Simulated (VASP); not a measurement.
# V2N3 (P3m1) in VASP: a series of runs, part 2 of 2

VASP 6.6.1. Earlier steps stand in the parts before.

## 3. Single point, PBEsol (all N atoms moved +0.037 Å, as atom 3 along Cartesian [0 0 1])

The input, INCAR:

```
SYSTEM = V2N3
ALGO = Normal
EDIFF = 1E-6
ENCUT = 520
GGA = PS
ISIF = 2
ISMEAR = 0
LASPH = .TRUE.
LCHARG = .FALSE.
LREAL = .FALSE.
LWAVE = .FALSE.
NBANDS = 28
NELM = 80
PREC = Accurate
SIGMA = 0.15
```

The input, KPOINTS:

```
k-points
0
G
  18 18 8
  0 0 0
```

The input, POSCAR:

```
V2N3
1.0
    2.7797869938      0.0000000000      0.0000000000
   -1.3898934969      2.4073661537      0.0000000000
    0.0000000000      0.0000000000      6.1963538749
V N
2 3
Direct
    0.6666666667      0.3333333333      0.3021155180
    0.3333333333      0.6666666667      0.6978844820
    0.0000000000      0.0000000000      0.5060519462
    0.0000000000      0.0000000000      0.1134918577
    0.0000000000      0.0000000000      0.8986120347
```

Potentials or basis: VASP PAW PBE potentials, release 64 (V_sv, N).

The run is started by

```
> cat potpaw_PBE.64/V_sv/POTCAR potpaw_PBE.64/N/POTCAR > POTCAR
> mpirun -np 1 vasp_std > vasp.out
```

It took 2 min on 1 thread of Intel Xeon 6975P-C (Granite Rapids), shared host; peak memory 0.36 GiB.

Results (log left out):

```
Free energy   : -49.8626 eV
Pressure      : 1.2 GPa
Largest force : 1.073 eV/Å
```

Forces on the atoms (eV/Å):
```
V    0.000  0.000  1.038
V    0.000  0.000  1.073
N    0.000  0.000 -0.603
N    0.000  0.000 -0.699
N    0.000  0.000 -0.808
```

Stress tensor (GPa, compression positive):
```
1.11 0.00 0.00
0.00 1.11 0.00
0.00 0.00 1.33
```

Levels at points of the mesh, in eV from the Fermi level:
| k point | band 16 | band 17 | band 18 | band 19 | band 20 | band 21 | band 22 | band 23 | band 24 | band 25 |
| --- | --- | --- | --- | --- | --- | --- | --- | --- | --- | --- |
| (0.00, 0.00, 0.00) | -3.66 | -3.66 | -2.03 | -2.03 | -0.61 | 0.40 | 0.40 | 1.13 | 2.10 | 2.10 |
| (0.50, 0.00, 0.00) | -5.15 | -3.86 | -3.40 | -1.35 | -1.27 | 0.26 | 1.86 | 2.07 | 2.47 | 2.52 |
| (0.00, 0.00, 0.50) | -4.28 | -3.47 | -1.46 | -1.18 | -1.18 | 0.21 | 0.21 | 1.13 | 1.33 | 1.33 |
| (0.50, 0.00, 0.50) | -4.94 | -4.75 | -2.39 | -1.78 | -0.61 | 0.32 | 1.78 | 2.33 | 2.47 | 2.62 |

Caveat: the cell differs from its parent crystal (all N atoms moved +0.037 Å, as atom 3 along Cartesian [0 0 1]); the PAW data sets were made with another functional, which shifts forces and pressure a little; the run has no spin polarisation.

## 4. Single point, PBEsol (all N atoms moved +0.013 Å, as atom 3 along Cartesian [0 0 1])

The input, INCAR:

```
PREC     = Accurate       # precision mode
ENCUT    = 520            # plane-wave cutoff, eV
EDIFF    = 1E-6           # SCF threshold, eV
ISMEAR   = 0              # smearing method
SIGMA    = 0.15           # smearing width, eV
LREAL    = False          # projectors in reciprocal space
LASPH    = True           # aspherical terms in the spheres
NELM     = 100            # most SCF steps
ALGO     = Normal         # electronic algorithm
ISIF     = 2              # what is computed and relaxed
LWAVE    = False          # write WAVECAR
LCHARG   = False          # write CHGCAR
GGA      = PS             # functional
NBANDS   = 28             # bands
```

The input, KPOINTS:

```
Automatic mesh
0
Gamma
  18 18 8
```

The input, POSCAR:

```
V2N3
1.0
    2.7797869938      0.0000000000      0.0000000000
   -1.3898934969      2.4073661537      0.0000000000
    0.0000000000      0.0000000000      6.1963538749
V N
2 3
Direct
    0.6666666667      0.3333333333      0.3021155180
    0.3333333333      0.6666666667      0.6978844820
    0.0000000000      0.0000000000      0.5020173154
    0.0000000000      0.0000000000      0.1094572269
    0.0000000000      0.0000000000      0.8945774039
```

Potentials or basis: VASP PAW PBE potentials, release 64 (V_sv, N).

The run is started by

```
> cat potpaw_PBE.64/V_sv/POTCAR potpaw_PBE.64/N/POTCAR > POTCAR
> mpirun -np 1 vasp_std > vasp.out
```

OUTCAR:

```text
PREC = Accurate
   ENCUT = 520
   EDIFF = 1E-6
   ISMEAR = 0
   LREAL = False
   LASPH = True
   NELM = 100
   ISIF = 2
   GGA = PS

 ion  position               nearest neighbor table
   1  0.667  0.333  0.302-   4 2.00   4 2.00   4 2.00   3 2.03   3 2.03   3 2.03
   2  0.333  0.667  0.698-   3 2.01   3 2.01   3 2.01   5 2.02   5 2.02   5 2.02
   3  0.000  0.000  0.502-   2 2.01   2 2.01   2 2.01   1 2.03   1 2.03   1 2.03
   4  0.000  0.000  0.109-   5 1.33   1 2.00   1 2.00   1 2.00
   5  0.000  0.000  0.895-   4 1.33   2 2.02   2 2.02   2 2.02

  LATTYP: Found a hexagonal cell.
 ALAT       =     2.7797869938
 C/A-ratio  =     2.2290750654

  Lattice vectors:

 A1 = (   2.7797869938,   0.0000000000,   0.0000000000)
 A2 = (  -1.3898934969,   2.4073661537,   0.0000000000)
 A3 = (   0.0000000000,   0.0000000000,   6.1963538749)

Analysis of symmetry for initial positions (statically):
=====================================================================
 Subroutine PRICEL returns:
 Original cell was already a primitive cell.

[... 171 lines left out ...]
  ---------------------------------------------------
  free energy    TOTEN  =       -49.89780275 eV

  energy without entropy =      -49.87240112  energy(sigma->0) =      -49.88510193

 E-fermi :  10.3126     XC(G=0): -13.6024

 val. band max:       10.3061581124   @ k =  -0.1111   0.4444   0.1250
 cond. band min:      10.3157100863   @ k =   0.3333   0.1111   0.0000
 fundamental gap:      0.0095519739
 Fermi energy:        10.3126033234

 k-point     1 :       0.0000    0.0000    0.0000
  band No.  band energies     occupation
      1     -54.1277      2.00000
      2     -54.0894      2.00000
      3     -28.2178      2.00000
      4     -27.9224      2.00000
      5     -27.8699      2.00000
      6     -27.8699      2.00000
[... 733 lines left out ...]
     27      14.1891      0.00000
     28      14.7009      0.00000

 [... further k-points ...]
[... 5 lines left out ...]
  --------------------------------------------------------------------------------------
  -------------------------------------------------------------------------------------
  Total        0.1968321      0.1968321      0.3268810      0.0000000      0.0000000      0.0000000
  in kB        7.6053035      7.6053035     12.6302029      0.0000000      0.0000000      0.0000000
  external PRESSURE =       9.2802700 kB  Pullay stress =       0.0000000 kB

 VOLUME and BASIS-vectors are now :
 -----------------------------------------------------------------------------
  energy-cutoff  :      520.00
  volume of cell :       41.47
      direct lattice vectors                 reciprocal lattice vectors
     2.779786994  0.000000000  0.000000000     0.359739794  0.207695867  0.000000000
    -1.389893497  2.407366154  0.000000000     0.000000000  0.415391734  0.000000000
     0.000000000  0.000000000  6.196353875     0.000000000  0.000000000  0.161385231

 POSITION                                       TOTAL-FORCE (eV/Angst)
 -----------------------------------------------------------------------------------
      1.38989      0.80246      1.87201        -0.000000      0.000000      0.326548
     -0.00000      1.60491      4.32434         0.000000     -0.000000      0.377753
      0.00000      0.00000      3.11068        -0.000000      0.000000     -0.201307
      0.00000      0.00000      0.67824        -0.000000      0.000000     -0.174657
      0.00000      0.00000      5.54312         0.000000     -0.000000     -0.328338
 -----------------------------------------------------------------------------------
    total drift:                                0.000000     -0.000000      0.000084

  FREE ENERGIE OF THE ION-ELECTRON SYSTEM (eV)
  ---------------------------------------------------
  free  energy   TOTEN  =       -49.8978027482 eV

  energy  without entropy=      -49.8724011216  energy(sigma->0) =      -49.88510193
```

Run time: 2 min. Hardware: 1 thread of Intel Xeon 6975P-C (Granite Rapids), shared host; peak memory 0.36 GiB.

What came out:

```yaml
Free_energy: -49.8978 eV
Pressure: 0.9 GPa
Largest_force: 0.378 eV/Å
```

Forces in eV/Å, atoms in the order of the input:
```
V    0.000  0.000  0.327
V    0.000  0.000  0.378
N    0.000  0.000 -0.201
N    0.000  0.000 -0.175
N    0.000  0.000 -0.328
```

Levels at points of the mesh, in eV from the Fermi level:
```tsv
k point	band 17	band 18	band 19	band 20	band 21	band 22	band 23	band 24
(0.00, 0.00, 0.00)	-3.63	-2.05	-2.05	-0.62	0.40	0.40	1.12	2.10
(0.50, 0.00, 0.00)	-3.85	-3.40	-1.36	-1.28	0.25	1.87	2.08	2.49
(0.00, 0.00, 0.50)	-3.43	-1.50	-1.18	-1.18	0.21	0.21	1.12	1.33
(0.50, 0.00, 0.50)	-4.75	-2.34	-1.83	-0.61	0.32	1.78	2.33	2.49
```

Caveat: the cell differs from its parent crystal (all N atoms moved +0.013 Å, as atom 3 along Cartesian [0 0 1]); the PAW data sets were made with another functional, which shifts forces and pressure a little; the run has no spin polarisation.
